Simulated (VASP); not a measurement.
Set up this calculation in VASP 6.6.1, as the native input.

```
Task                   : single point
Functional             : PBE
Potentials or basis    : VASP PAW PBE potentials, release 64 (Nb_sv, H)
Cutoff                 : 520 eV
k mesh                 : 6 × 6 × 6
Occupations            : gaussian, width 0.1 eV
Spin                   : no spin polarisation
Dipole correction      : no
Further INCAR settings : ALGO = Normal; EDIFF = 1e-07; NBANDS = 14
```

The structure of NbH lies in POSCAR:

```
NbH
1.0
    2.9695081256      0.0000000000      0.0000000000
   -1.4847540628      2.5716694735      0.0000000000
    0.0000000000      0.0000000000      2.7371424009
Nb H
1 1
Direct
    0.6666666667      0.3333333333      0.5000000000
    0.3333333333      0.6666666667      0.0000000000
```

The cell was generated, and may not be a known phase.

These files were run (other wordings do the same):

INCAR

```
PREC = Accurate
ENCUT = 520
EDIFF = 1E-7
ISMEAR = 0
SIGMA = 0.1
LREAL = F
LASPH = T
NELM = 100
ALGO = Normal
ISIF = 2
LWAVE = F
LCHARG = T
GGA = PE
LELF = T
LVHAR = T
NBANDS = 14
```

KPOINTS

```
regular mesh
0
Gamma
  6 6 6
```

Potentials or basis: VASP PAW PBE potentials, release 64 (Nb_sv, H).

Run with:

```bash
$ cat potpaw_PBE.64/Nb_sv/POTCAR potpaw_PBE.64/H/POTCAR > POTCAR
$ mpirun -np 1 vasp_std > vasp.out
```

Results of the run:

| Property | Result |
| --- | --- |
| Pressure | -0.4 GPa |
| Band gap on the k mesh | zero (bands 7 and 8 overlap by 1.29 eV) |

Caveat: the k points lie up to 0.41 Å⁻¹ apart, too coarse for converged energies and pressures of a metal.

Wall time 3.8 s on 1 thread of Intel(R) Xeon(R) 6975P-C (Granite Rapids) (shared host), peak memory 0.13 GiB.
